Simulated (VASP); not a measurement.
# NaScSeS2 (P1) in VASP: single point with PBE

Aim: the single point of NaScSeS2 with PBE.

Program: VASP 6.6.1. These are calculated values, not measurements. Logs are shortened: lines on timing, memory, paths and dates and some standing lists are left out, and cuts for length are marked.

**1. The cell of the first run**

The typed cell holds 5 atoms: a = 3.953 Å, b = 3.904 Å, c = 8.230 Å, α = 105.77°, β = 102.84°, γ = 60.26°.

**2. Single point, PBE**

The input, INCAR:

```
SYSTEM = NaScSeS2
  ALGO = Normal
  EDIFF = 1E-6
  ENCUT = 400
  GGA = PE
  GGA_COMPAT = .FALSE.
  ISIF = 2
  ISMEAR = 0
  LASPH = .TRUE.
  LCHARG = .FALSE.
  LREAL = .FALSE.
  LWAVE = .FALSE.
  NBANDS = 26
  NELM = 120
  PREC = Accurate
  SIGMA = 0.1
```

The input, KPOINTS:

```
k-points
0
G
  4 4 2
  0 0 0
```

The input, POSCAR:

```
NaScSeS2
1.0
    1.9963640000      3.4122250000      0.0337190000
   -1.9463660000      3.3833580000     -0.0707070000
    0.1892460000     -2.3073000000      7.8981580000
Na Sc S Se
1 1 2 1
Direct
    0.9927145591      0.0002536043      0.9690350066
    0.5113728578      0.5069523856      0.5132712084
    0.2451597376      0.2152528162      0.7044201116
    0.7582778748      0.7722811860      0.3198016948
    0.1195254614      0.1079342718      0.3400138905
```

Potentials or basis: VASP PAW PBE potentials, release 64 (Na_pv, Sc_sv, S, Se).

Command:

```console
$ cat potpaw_PBE.64/Na_pv/POTCAR potpaw_PBE.64/Sc_sv/POTCAR potpaw_PBE.64/S/POTCAR potpaw_PBE.64/Se/POTCAR > POTCAR
$ mpirun -np 1 vasp_std > vasp.out
```

OUTCAR:

```text
SYSTEM = NaScSeS2
   EDIFF = 1E-6
   ENCUT = 400
   GGA = PE
   ISIF = 2
   ISMEAR = 0
   LASPH = .TRUE.
   LREAL = .FALSE.
   NELM = 120
   PREC = Accurate

 ion  position               nearest neighbor table
   1  0.993  0.000  0.969-
   2  0.511  0.507  0.513-   3 2.59   5 2.62   5 2.66   4 2.67   4 2.67   5 2.68   3 2.79   3 2.80
                             4 2.86
   3  0.245  0.215  0.704-   2 2.59   2 2.79   2 2.80
   4  0.758  0.772  0.320-   5 2.22   5 2.29   5 2.33   2 2.67   2 2.67   2 2.86
   5  0.120  0.108  0.340-   4 2.22   4 2.29   4 2.33   2 2.62   2 2.66   2 2.68

  LATTYP: Found a triclinic cell.
 ALAT       =     3.9442182934
 B/A-ratio  =     0.9897784018
 C/A-ratio  =     2.1046884477
 COS(alpha) =     0.0332168190
 COS(beta)  =     0.2894558057
 COS(gamma) =     0.4925178395

  Lattice vectors:

 A1 = (  -3.9427300000,  -0.0288670000,  -0.1044260000)
 A2 = (  -1.9463660000,   3.3833580000,  -0.0707070000)
 A3 = (  -2.1856100000,  -1.1049250000,  -7.9318770000)

Analysis of symmetry for initial positions (statically):
=====================================================================
 Subroutine PRICEL returns:
 Original cell was already a primitive cell.

 Routine SETGRP: Setting up the symmetry group for a
 triclinic supercell.

 Subroutine GETGRP returns: Found  1 space group operations
 (whereof  1 operations were pure point group operations)
 out of a pool of  2 trial point group operations.

The static configuration has the point symmetry C_1 .

Analysis of symmetry for dynamics (positions and initial velocities):
=====================================================================
 Subroutine PRICEL returns:
 Original cell was already a primitive cell.

 Routine SETGRP: Setting up the symmetry group for a
 triclinic supercell.

 Subroutine GETGRP returns: Found  1 space group operations
 (whereof  1 operations were pure point group operations)
 out of a pool of  2 trial point group operations.

The dynamic configuration has the point symmetry C_1 .

 Subroutine INISYM returns: Found  1 space group operations
 (whereof  1 operations are pure point group operations),
 and found     1 'primitive' translations

----------------------------------------------------------------------------------------

                                     Primitive cell

  volume of cell :     105.5610

  direct lattice vectors                    reciprocal lattice vectors
     1.996364000  3.412225000  0.033719000     0.251599942  0.145501824  0.036477122
    -1.946366000  3.383358000 -0.070707000    -0.256042283  0.149309023  0.049752827
     0.189246000 -2.307300000  7.898158000    -0.003366314  0.000715485  0.126901475

  length of vectors
     3.953465017  3.903902079  8.230452426     0.292923014  0.300543140  0.126948133

  position of ions in fractional coordinates (direct lattice)
     0.992714559  0.000253604  0.969035007
     0.511372858  0.506952386  0.513271208
     0.245159738  0.215252816  0.704420112
     0.758277875  0.772281186  0.319801695
     0.119525461  0.107934272  0.340013891

  ion indices of the primitive-cell ions
   primitive index   ion index
                 1           1
                 2           2
                 3           3
                 4           4
                 5           5

----------------------------------------------------------------------------------------

 KPOINTS: k-points

Automatic generation of k-mesh.
 Grid dimensions read from file:
 generate k-points for:    4    4    2

 Generating k-lattice:

  Cartesian coordinates                     Fractional coordinates (reciprocal lattice)
     0.062899985  0.036375456  0.009119281     0.250000000 -0.000000000  0.000000000
    -0.064010571  0.037327256  0.012438207     0.000000000  0.250000000  0.000000000
    -0.001683157  0.000357743  0.063450738     0.000000000  0.000000000  0.500000000

  Length of vectors
     0.073230753  0.075135785  0.063474066

  Shift w.r.t. Gamma in fractional coordinates (k-lattice)
     0.000000000  0.000000000  0.000000000

 Subroutine IBZKPT returns following result:
 ===========================================

 Found     20 irreducible k-points:

 Following reciprocal coordinates:
            Coordinates               Weight
  0.000000  0.000000  0.000000      1.000000
  0.250000 -0.000000  0.000000      2.000000
  0.500000 -0.000000  0.000000      1.000000
 -0.000000  0.250000  0.000000      2.000000
  0.250000  0.250000  0.000000      2.000000
  0.500000  0.250000  0.000000      2.000000
[... 12 lines left out ...]
  0.250000  0.500000  0.500000      2.000000
  0.500000  0.500000  0.500000      1.000000
   k-points           NKPTS =     20   k-points in BZ     NKDIM =     20   number of bands    NBANDS=     26
   number of dos      NEDOS =    301   number of ions     NIONS =      5
   total plane-waves  NPLWV =  42336
   dimension x,y,z NGX =    28 NGY =   28 NGZ =   54
   dimension x,y,z NGXF=    56 NGYF=   56 NGZF=  108
   ions per type =               1   1   2   1
   NGX,Y,Z   is equivalent  to a cutoff of  11.77, 11.92, 10.91 a.u.
   NGXF,Y,Z  is equivalent  to a cutoff of  23.55, 23.85, 21.81 a.u.
 SYSTEM =  NaScSeS2
   PREC   = accura    normal or accurate (medium, high low for compatibility)
   ISTART =      0    job   : 0-new  1-cont  2-samecut
   ICHARG =      2    charge: 1-file 2-atom 10-const
   ISPIN  =      1    spin polarized calculation?
   LNONCOLLINEAR =      F non collinear calculations
   LSORBIT =      F    spin-orbit coupling
   LASPH  =      T    aspherical Exc in radial PAW
   ENCUT  =  400.0 eV  29.40 Ry    5.42 a.u.   6.45  6.37 13.42*2*pi/ulx,y,z
   NELM   =    120;   NELMIN=  2; NELMDL= -5     # of ELM steps
   EDIFF  = 0.1E-05   stopping-criterion for ELM
   LREAL  =      F    real-space projection
   EDIFFG = 0.1E-04   stopping-criterion for IOM
   NSW    =      0    number of steps for IOM
   IBRION =     -1    ionic relax: 0-MD 1-quasi-New 2-CG
   NFREE  =      0    steps in history (QN), initial steepest desc. (CG)
   ISIF   =      2    stress and relaxation
   ISYM   =      2    0-nonsym 1-usesym 2-fastsym
   POTIM  = 0.5000    time-step for ionic-motion
   TEBEG  =    0.0;   TEEND  =   0.0 temperature during run
   PSTRESS=    0.0 pullay stress
   NELECT =      36.0000    total number of electrons
   NUPDOWN=      -1.0000    fix difference up-down
   EMIN   =  10.00;   EMAX   =-10.00  energy-range for DOS
   EFERMI =   0.00;   METHOD = LEGACY
   ISMEAR =     0;   SIGMA  =   0.10  broadening in eV -4-tet -1-fermi 0-gaus
   EFERMI_NEDOS =   21; number of points for ismear=-14 and -15
   IALGO  =     38    algorithm
   IMIX   =      4    mixing-type and parameters
     AMIX     =   0.40;   BMIX     =  1.00
     AMIX_MAG =   1.60;   BMIX_MAG =  1.00
  volume/ion in A,a.u.               =      21.11       142.47
  Fermi-wavevector in a.u.,A,eV,Ry     =   1.143776  2.161424 17.799472  1.308224
  Thomas-Fermi vector in A             =   2.280470
   LORBIT       =      0    0 simple, 1 ext, 2 COOP (PROOUT), +10 PAW based schemes
   GGA     = PE    functional components
   LHFCALC =     F    Hartree Fock is set to
   AEXX    =    0.0000 exact exchange contribution
   IVDW    =     0    specifies the selected vdW correction
   LEPSILON=     F    determine dielectric tensor
   LRPA    =     F    only Hartree local field effects (RPA)
 non-spin polarized calculation
 Gauss-broadening in eV      SIGMA  =   0.10
  energy-cutoff  :      400.00
  volume of cell :      105.56
 maximum number of plane-waves:      1934
 NGX is ok and might be reduce to    28
   NGX = 13   NGY = 13   NGZ = 27

 number of electron      36.0000002 magnetization

 Free energy of the ion-electron system (eV)
  ---------------------------------------------------
  ext. energy  EPLUGINS =         0.00000000
  ---------------------------------------------------
  free energy    TOTEN  =       -21.65762298 eV

  energy without entropy =      -21.64675314  energy(sigma->0) =      -21.65218806

 E-fermi :   4.5631     XC(G=0):  -9.1223

 val. band max:        4.2515667411   @ k =   0.2500  -0.0000   0.0000
 cond. band min:       4.5877369048   @ k =   0.2500   0.2500   0.0000
 fundamental gap:      0.3361701636
 Fermi energy:         4.5630710759

 k-point     1 :       0.0000    0.0000    0.0000
  band No.  band energies     occupation
      1     -45.0792      2.00000
      2     -23.7966      2.00000
      3     -23.7462      2.00000
      4     -23.7015      2.00000
      5     -20.2947      2.00000
      6     -20.2913      2.00000
[... 18 lines left out ...]
     25       8.2596      0.00000
     26       9.3715      0.00000

 k-point     2 :       0.2500   -0.0000    0.0000
  band No.  band energies     occupation
      1     -45.0770      2.00000
      2     -23.7968      2.00000
      3     -23.7756      2.00000
      4     -23.7103      2.00000
      5     -20.3020      2.00000
      6     -20.2931      2.00000
[... 18 lines left out ...]
     25       8.6767      0.00000
     26      10.3722      0.00000

 k-point     3 :       0.5000   -0.0000    0.0000
  band No.  band energies     occupation
      1     -45.0747      2.00000
      2     -23.8288      2.00000
      3     -23.7730      2.00000
      4     -23.7186      2.00000
      5     -20.3091      2.00000
      6     -20.2948      2.00000
[... 18 lines left out ...]
     25       8.7255      0.00000
     26       9.1356      0.00000

 k-point     4 :      -0.0000    0.2500    0.0000
  band No.  band energies     occupation
      1     -45.0768      2.00000
      2     -23.7873      2.00000
      3     -23.7621      2.00000
      4     -23.7367      2.00000
      5     -20.3007      2.00000
      6     -20.2951      2.00000
[... 18 lines left out ...]
     25       8.8030      0.00000
     26      10.2752      0.00000
[... 380 lines left out ...]
      1     -45.0742      2.00000
      2     -23.8002      2.00000
      3     -23.7720      2.00000
      4     -23.7549      2.00000
      5     -20.3081      2.00000
      6     -20.2972      2.00000
[... 18 lines left out ...]
     25       9.0032      0.00000
     26       9.4962      0.00000

 k-point    19 :       0.2500    0.5000    0.5000
  band No.  band energies     occupation
      1     -45.0743      2.00000
      2     -23.7891      2.00000
      3     -23.7699      2.00000
      4     -23.7673      2.00000
      5     -20.3045      2.00000
      6     -20.3007      2.00000
[... 18 lines left out ...]
     25       8.9090      0.00000
     26       9.6662      0.00000

 k-point    20 :       0.5000    0.5000    0.5000
  band No.  band energies     occupation
      1     -45.0744      2.00000
      2     -23.8119      2.00000
      3     -23.7713      2.00000
      4     -23.7420      2.00000
      5     -20.3072      2.00000
      6     -20.2980      2.00000
[... 18 lines left out ...]
     25       8.9443      0.00000
     26       9.5365      0.00000

------------------------ aborting loop because EDIFF is reached ----------------------------------------

  FORCE on cell =-STRESS in cart. coord.  units (eV):
  Direction    XX          YY          ZZ          XY          YZ          ZX
  --------------------------------------------------------------------------------------
  -------------------------------------------------------------------------------------
  Total       13.9719008     11.5152547      1.9022605      1.1806183     -0.0271898     -0.3831159
  in kB      212.0617684    174.7754521     28.8720001     17.9191088     -0.4126801     -5.8148303
  external PRESSURE =     138.5697402 kB  Pullay stress =       0.0000000 kB

 VOLUME and BASIS-vectors are now :
 -----------------------------------------------------------------------------
  energy-cutoff  :      400.00
  volume of cell :      105.56
      direct lattice vectors                 reciprocal lattice vectors
     1.996364000  3.412225000  0.033719000     0.251599942  0.145501824  0.036477122
    -1.946366000  3.383358000 -0.070707000    -0.256042283  0.149309023  0.049752827
     0.189246000 -2.307300000  7.898158000    -0.003366314  0.000715485  0.126901475

 POSITION                                       TOTAL-FORCE (eV/Angst)
 -----------------------------------------------------------------------------------
      2.16471      1.15237      7.68705        -0.004661     -0.009961     -0.631849
      0.13131      2.27585      4.03529        -0.018126     -0.327491      1.738055
      0.20378     -0.06049      5.55667        -0.306684      0.194206      1.347428
      0.07118      4.46244      2.49681        -0.336561     -0.120515     -0.030391
      0.09288     -0.01149      2.68188         0.666033      0.263761     -2.423243
 -----------------------------------------------------------------------------------
    total drift:                                0.000407      0.000195     -0.000326

  FREE ENERGIE OF THE ION-ELECTRON SYSTEM (eV)
  ---------------------------------------------------
  free  energy   TOTEN  =       -21.6576229848 eV

  energy  without entropy=      -21.6467531447  energy(sigma->0) =      -21.65218806
```

Run time: 49 s. Hardware: 1 thread of Intel Xeon 8481C, shared host; peak memory 0.21 GiB.

What came out:

| Quantity | Value |
| --- | --- |
| Free energy | -21.6576 eV |
| Pressure | 13.9 GPa |
| Largest force | 2.527 eV/Å |
| Band gap on the k mesh | zero (bands 18 and 19 overlap by 1.58 eV) |

Forces on the atoms (eV/Å):
```
Na  -0.005 -0.010 -0.632
Sc  -0.018 -0.327  1.738
S   -0.307  0.194  1.347
S   -0.337 -0.121 -0.030
Se   0.666  0.264 -2.423
```

Levels at points of the mesh, in eV from the Fermi level:
| k point | band 15 | band 16 | band 17 | band 18 | band 19 | band 20 | band 21 | band 22 |
| --- | --- | --- | --- | --- | --- | --- | --- | --- |
| (0.00, 0.00, 0.00) | -2.29 | -1.95 | -1.72 | -1.51 | 0.11 | 0.80 | 2.00 | 2.15 |
| (0.50, 0.00, 0.00) | -3.40 | -2.23 | -1.31 | 1.20 | 1.75 | 2.19 | 2.72 | 2.78 |
| (0.00, 0.50, 0.00) | -3.30 | -2.15 | -1.44 | 1.23 | 1.87 | 2.07 | 2.33 | 2.81 |
| (0.50, 0.50, 0.00) | -3.26 | -2.30 | -1.51 | 1.26 | 1.59 | 2.00 | 2.51 | 2.99 |
| (0.00, 0.00, 0.50) | -2.29 | -1.95 | -1.73 | -1.52 | 0.33 | 1.66 | 2.04 | 2.29 |
| (0.50, 0.00, 0.50) | -3.30 | -2.24 | -1.64 | 1.20 | 1.51 | 2.11 | 2.81 | 3.04 |
| (0.00, 0.50, 0.50) | -3.22 | -2.15 | -1.71 | 1.23 | 1.69 | 2.01 | 2.45 | 3.00 |
| (0.50, 0.50, 0.50) | -3.37 | -2.30 | -1.19 | 1.26 | 1.79 | 2.04 | 2.43 | 2.85 |

Caveat: the k points lie up to 0.47 Å⁻¹ apart, too coarse for converged energies and pressures of a metal; forces of over 1 eV/Å act on the atoms, so gaps and moduli don't describe the material at rest.

The gap in the log of VASP goes by the Fermi energy; the results here count the filled bands.